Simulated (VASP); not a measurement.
# As3Se (R-3m) in VASP: single point with PBE

Aim: the single point of As3Se with PBE.

Program: VASP 6.6.1. These are calculated values, not measurements. Logs are shortened: lines on timing, memory, paths and dates and some standing lists are left out, and cuts for length are marked.

## Step 1: The cell of the first run

Symmetry: R-3m, No. 166, trigonal system. Conventional cell: a = 7.697 Å, b = 7.697 Å, c = 11.331 Å, α = 90.00°, β = 90.00°, γ = 120.00°. As (site symmetry m) has 4 As at 2.52 to 3.33 Å and 2 Se at 2.67 to 3.31 Å within 3.4 Å. Se (site symmetry 3m) has 6 As at 2.67 to 3.31 Å within 3.5 Å.

The cell was generated, and may not be a known phase.

## Step 2: Single point, PBE

File INCAR:

```
PREC = Accurate ; ENCUT = 500
EDIFF = 1E-6 ; ISMEAR = 0
SIGMA = 0.2 ; LREAL = False
LASPH = True ; NELM = 120
ALGO = Normal ; ISIF = 2
LWAVE = False ; LCHARG = False
GGA = PE ; NBANDS = 31
GGA_COMPAT = False
```

File KPOINTS:

```
Automatic mesh
0
Gamma
  3 3 3
```

File POSCAR:

```
As3Se
1.0
    3.8484255896      2.2218895484      3.7768421189
   -3.8484255896      2.2218895484      3.7768421189
    0.0000000000     -4.4437791019      3.7768421158
As Se
6 2
Direct
    0.7817703503      0.2449364605      0.7817703503
    0.7817703503      0.7817703503      0.2449364605
    0.2449364605      0.7817703503      0.7817703503
    0.2182296497      0.7550635395      0.2182296497
    0.7550635395      0.2182296497      0.2182296497
    0.2182296497      0.2182296497      0.7550635395
    0.2921383823      0.2921383823      0.2921383823
    0.7078616177      0.7078616177      0.7078616177
```

Potentials or basis: VASP PAW PBE potentials, release 64 (As, Se).

On the command line:

```bash
> cat potpaw_PBE.64/As/POTCAR potpaw_PBE.64/Se/POTCAR > POTCAR
> mpirun -np 1 vasp_std > vasp.out
```

OUTCAR:

```text
PREC = Accurate
   ENCUT = 500
   EDIFF = 1E-6
   ISMEAR = 0
   LREAL = False
   LASPH = True
   NELM = 120
   ISIF = 2
   GGA = PE

 ion  position               nearest neighbor table
   1  0.782  0.245  0.782-   5 2.52   6 2.52   8 2.67
   2  0.782  0.782  0.245-   4 2.52   5 2.52   8 2.67
   3  0.245  0.782  0.782-   4 2.52   6 2.52   8 2.67
   4  0.218  0.755  0.218-   3 2.52   2 2.52   7 2.67
   5  0.755  0.218  0.218-   1 2.52   2 2.52   7 2.67
   6  0.218  0.218  0.755-   1 2.52   3 2.52   7 2.67
   7  0.292  0.292  0.292-   6 2.67   5 2.67   4 2.67
   8  0.708  0.708  0.708-   2 2.67   1 2.67   3 2.67

  LATTYP: Found a trigonal (rhomboedric) cell.
 ALAT       =     5.8319558533
 COS(alpha) =     0.1291011289

  Lattice vectors:

 A1 = (   3.8484255896,   2.2218895484,   3.7768421189)
 A2 = (  -3.8484255896,   2.2218895484,   3.7768421189)
 A3 = (   0.0000000000,  -4.4437791019,   3.7768421158)

Analysis of symmetry for initial positions (statically):
=====================================================================
 Subroutine PRICEL returns:
 Original cell was already a primitive cell.

 Routine SETGRP: Setting up the symmetry group for a
 trigonal (rhombohedral) supercell.

 Subroutine GETGRP returns: Found 12 space group operations
 (whereof 12 operations were pure point group operations)
 out of a pool of 12 trial point group operations.

The static configuration has the point symmetry D_3d.

Analysis of symmetry for dynamics (positions and initial velocities):
=====================================================================
 Subroutine PRICEL returns:
 Original cell was already a primitive cell.

 Routine SETGRP: Setting up the symmetry group for a
 trigonal (rhombohedral) supercell.

 Subroutine GETGRP returns: Found 12 space group operations
 (whereof 12 operations were pure point group operations)
 out of a pool of 12 trial point group operations.

The dynamic configuration has the point symmetry D_3d.

 Subroutine INISYM returns: Found 12 space group operations
 (whereof 12 operations are pure point group operations),
 and found     1 'primitive' translations

----------------------------------------------------------------------------------------

                                     Primitive cell

  volume of cell :     193.7696

  direct lattice vectors                    reciprocal lattice vectors
     3.848425590  2.221889548  3.776842119     0.129923260  0.075011229  0.088257153
    -3.848425590  2.221889548  3.776842119    -0.129923260  0.075011229  0.088257153
     0.000000000 -4.443779102  3.776842116     0.000000000 -0.150022459  0.088257153

  length of vectors
     5.831955853  5.831955853  5.831955853     0.174057643  0.174057643  0.174057643

  position of ions in fractional coordinates (direct lattice)
     0.781770350  0.244936460  0.781770350
     0.781770350  0.781770350  0.244936460
     0.244936460  0.781770350  0.781770350
     0.218229650  0.755063540  0.218229650
     0.755063540  0.218229650  0.218229650
     0.218229650  0.218229650  0.755063539
     0.292138382  0.292138382  0.292138382
     0.707861618  0.707861618  0.707861618

  ion indices of the primitive-cell ions
   primitive index   ion index
                 1           1
                 2           2
                 3           3
                 4           4
                 5           5
                 6           6
                 7           7
                 8           8

----------------------------------------------------------------------------------------

 KPOINTS: Automatic mesh

Automatic generation of k-mesh.
 Grid dimensions read from file:
 generate k-points for:    3    3    3

 Generating k-lattice:

  Cartesian coordinates                     Fractional coordinates (reciprocal lattice)
     0.043307753  0.025003743  0.029419051     0.333333333  0.000000000  0.000000000
    -0.043307753  0.025003743  0.029419051     0.000000000  0.333333333  0.000000000
     0.000000000 -0.050007486  0.029419051     0.000000000  0.000000000  0.333333333

  Length of vectors
     0.058019214  0.058019214  0.058019214

  Shift w.r.t. Gamma in fractional coordinates (k-lattice)
     0.000000000  0.000000000  0.000000000

 Subroutine IBZKPT returns following result:
 ===========================================

 Found      6 irreducible k-points:

 Following reciprocal coordinates:
            Coordinates               Weight
  0.000000  0.000000  0.000000      1.000000
  0.333333  0.000000  0.000000      6.000000
  0.333333  0.333333  0.000000      6.000000
 -0.333333  0.333333  0.000000      6.000000
  0.333333  0.333333  0.333333      2.000000
 -0.333333  0.333333  0.333333      6.000000
   k-points           NKPTS =      6   k-points in BZ     NKDIM =      6   number of bands    NBANDS=     31
   number of dos      NEDOS =    301   number of ions     NIONS =      8
   total plane-waves  NPLWV = 110592
   dimension x,y,z NGX =    48 NGY =   48 NGZ =   48
   dimension x,y,z NGXF=    96 NGYF=   96 NGZF=   96
   ions per type =               6   2
   NGX,Y,Z   is equivalent  to a cutoff of  13.68, 13.68, 13.68 a.u.
   NGXF,Y,Z  is equivalent  to a cutoff of  27.37, 27.37, 27.37 a.u.
 SYSTEM =  unknown system
   PREC   = accura    normal or accurate (medium, high low for compatibility)
   ISTART =      0    job   : 0-new  1-cont  2-samecut
   ICHARG =      2    charge: 1-file 2-atom 10-const
   ISPIN  =      1    spin polarized calculation?
   LNONCOLLINEAR =      F non collinear calculations
   LSORBIT =      F    spin-orbit coupling
   LASPH  =      T    aspherical Exc in radial PAW
   ENCUT  =  500.0 eV  36.75 Ry    6.06 a.u.  10.63 10.63 10.63*2*pi/ulx,y,z
   NELM   =    120;   NELMIN=  2; NELMDL= -5     # of ELM steps
   EDIFF  = 0.1E-05   stopping-criterion for ELM
   LREAL  =      F    real-space projection
[... 7 lines left out ...]
   TEBEG  =    0.0;   TEEND  =   0.0 temperature during run
   PSTRESS=    0.0 pullay stress
   NELECT =      42.0000    total number of electrons
   NUPDOWN=      -1.0000    fix difference up-down
   EMIN   =  10.00;   EMAX   =-10.00  energy-range for DOS
   EFERMI =   0.00;   METHOD = LEGACY
   ISMEAR =     0;   SIGMA  =   0.20  broadening in eV -4-tet -1-fermi 0-gaus
   EFERMI_NEDOS =   21; number of points for ismear=-14 and -15
   IALGO  =     38    algorithm
   IMIX   =      4    mixing-type and parameters
     AMIX     =   0.40;   BMIX     =  1.00
     AMIX_MAG =   1.60;   BMIX_MAG =  1.00
  volume/ion in A,a.u.               =      24.22       163.45
  Fermi-wavevector in a.u.,A,eV,Ry     =   0.983398  1.858353 13.157812  0.967072
  Thomas-Fermi vector in A             =   2.114553
   LORBIT       =      0    0 simple, 1 ext, 2 COOP (PROOUT), +10 PAW based schemes
   GGA     = PE    functional components
   LHFCALC =     F    Hartree Fock is set to
   AEXX    =    0.0000 exact exchange contribution
   IVDW    =     0    specifies the selected vdW correction
   LEPSILON=     F    determine dielectric tensor
   LRPA    =     F    only Hartree local field effects (RPA)
 non-spin polarized calculation
 Gauss-broadening in eV      SIGMA  =   0.20
  energy-cutoff  :      500.00
  volume of cell :      193.77
 maximum number of plane-waves:      4924
 NGX is ok and might be reduce to    42

 number of electron      42.0000000 magnetization

 Free energy of the ion-electron system (eV)
  ---------------------------------------------------
  ext. energy  EPLUGINS =         0.00000000
  ---------------------------------------------------
  free energy    TOTEN  =       -34.26579228 eV

  energy without entropy =      -34.20298864  energy(sigma->0) =      -34.23439046

 E-fermi :   4.7253     XC(G=0):  -9.4675

 val. band max:        4.6179955853   @ k =   0.0000   0.0000   0.0000
 cond. band min:       4.8142927909   @ k =   0.3333   0.3333   0.0000
 fundamental gap:      0.1962972057
 Fermi energy:         4.7252681785

 k-point     1 :       0.0000    0.0000    0.0000
  band No.  band energies     occupation
      1     -10.6368      2.00000
      2      -9.3215      2.00000
      3      -7.7800      2.00000
      4      -7.7800      2.00000
      5      -7.5238      2.00000
      6      -5.2105      2.00000
[... 23 lines left out ...]
     30       9.6326      0.00000
     31       9.7681      0.00000

 k-point     2 :       0.3333    0.0000    0.0000
  band No.  band energies     occupation
      1     -10.2975      2.00000
      2      -9.5459      2.00000
      3      -8.5104      2.00000
      4      -7.6301      2.00000
      5      -7.1466      2.00000
      6      -5.5787      2.00000
[... 23 lines left out ...]
     30       8.5891      0.00000
     31       9.3063      0.00000

 k-point     3 :       0.3333    0.3333    0.0000
  band No.  band energies     occupation
      1     -10.1163      2.00000
      2      -9.4279      2.00000
      3      -8.6345      2.00000
      4      -8.0356      2.00000
      5      -6.9154      2.00000
      6      -5.5664      2.00000
[... 23 lines left out ...]
     30       6.9363      0.00000
     31       8.3986      0.00000

 k-point     4 :      -0.3333    0.3333    0.0000
  band No.  band energies     occupation
      1      -9.8785      2.00000
      2      -9.6230      2.00000
      3      -9.0048      2.00000
      4      -7.4838      2.00000
      5      -7.2813      2.00000
      6      -5.4412      2.00000
[... 23 lines left out ...]
     30       7.4295      0.00000
     31       8.5932      0.00000

 k-point     5 :       0.3333    0.3333    0.3333
  band No.  band energies     occupation
      1     -10.1210      2.00000
      2      -9.3190      2.00000
      3      -7.9479      2.00000
      4      -7.8037      2.00000
      5      -7.8037      2.00000
      6      -5.9583      2.00000
[... 23 lines left out ...]
     30       6.3927      0.00000
     31       6.3928      0.00000

 k-point     6 :      -0.3333    0.3333    0.3333
  band No.  band energies     occupation
      1      -9.7514      2.00000
      2      -9.5809      2.00000
      3      -8.7871      2.00000
      4      -7.8532      2.00000
      5      -7.1579      2.00000
      6      -5.8369      2.00000
[... 23 lines left out ...]
     30       6.7663      0.00000
     31       6.8453      0.00000

------------------------ aborting loop because EDIFF is reached ----------------------------------------

  FORCE on cell =-STRESS in cart. coord.  units (eV):
  Direction    XX          YY          ZZ          XY          YZ          ZX
  --------------------------------------------------------------------------------------
  -------------------------------------------------------------------------------------
  Total       -0.1740159     -0.1740159      0.1067970      0.0000000     -0.0000000      0.0000000
  in kB       -1.4388447     -1.4388447      0.8830473      0.0000000     -0.0000000      0.0000000
  external PRESSURE =      -0.6648807 kB  Pullay stress =       0.0000000 kB

 VOLUME and BASIS-vectors are now :
 -----------------------------------------------------------------------------
  energy-cutoff  :      500.00
  volume of cell :      193.77
      direct lattice vectors                 reciprocal lattice vectors
     3.848425590  2.221889548  3.776842119     0.129923260  0.075011229  0.088257153
    -3.848425590  2.221889548  3.776842119    -0.129923260  0.075011229  0.088257153
     0.000000000 -4.443779102  3.776842116     0.000000000 -0.150022459  0.088257153

 POSITION                                       TOTAL-FORCE (eV/Angst)
 -----------------------------------------------------------------------------------
      2.06597     -1.19279      6.83033        -0.010344      0.005972     -0.012679
      0.00000      2.38557      6.83033         0.000000     -0.011944     -0.012679
     -2.06597     -1.19279      6.83033         0.010344      0.005972     -0.012679
     -2.06597      1.19279      4.50019         0.010344     -0.005972      0.012679
      2.06597      1.19279      4.50019        -0.010344     -0.005972      0.012679
      0.00000     -2.38557      4.50019         0.000000      0.011944      0.012679
      0.00000     -0.00000      3.31008         0.000000      0.000000     -0.006181
      0.00000     -0.00000      8.02044         0.000000     -0.000000      0.006181
 -----------------------------------------------------------------------------------
    total drift:                                0.000000      0.000000     -0.000000

  FREE ENERGIE OF THE ION-ELECTRON SYSTEM (eV)
  ---------------------------------------------------
  free  energy   TOTEN  =       -34.2657922758 eV

  energy  without entropy=      -34.2029886437  energy(sigma->0) =      -34.23439046
```

Wall time 36 s (1 thread of Intel Xeon 8481C, shared host); peak memory 0.32 GiB.

Results:

- Free energy: -34.2658 eV
- Pressure: -0.1 GPa
- Largest force: 0.017 eV/Å
- Band gap on the k mesh: zero (bands 21 and 22 overlap by 0.43 eV)

Forces in eV/Å, atoms in the order of the input:
```
As  -0.010  0.006 -0.013
As   0.000 -0.012 -0.013
As   0.010  0.006 -0.013
As   0.010 -0.006  0.013
As  -0.010 -0.006  0.013
As   0.000  0.012  0.013
Se   0.000  0.000 -0.006
Se   0.000  0.000  0.006
```

Caveat: the k points lie up to 0.36 Å⁻¹ apart.

The gap in the log of VASP goes by the Fermi energy; the results here count the filled bands.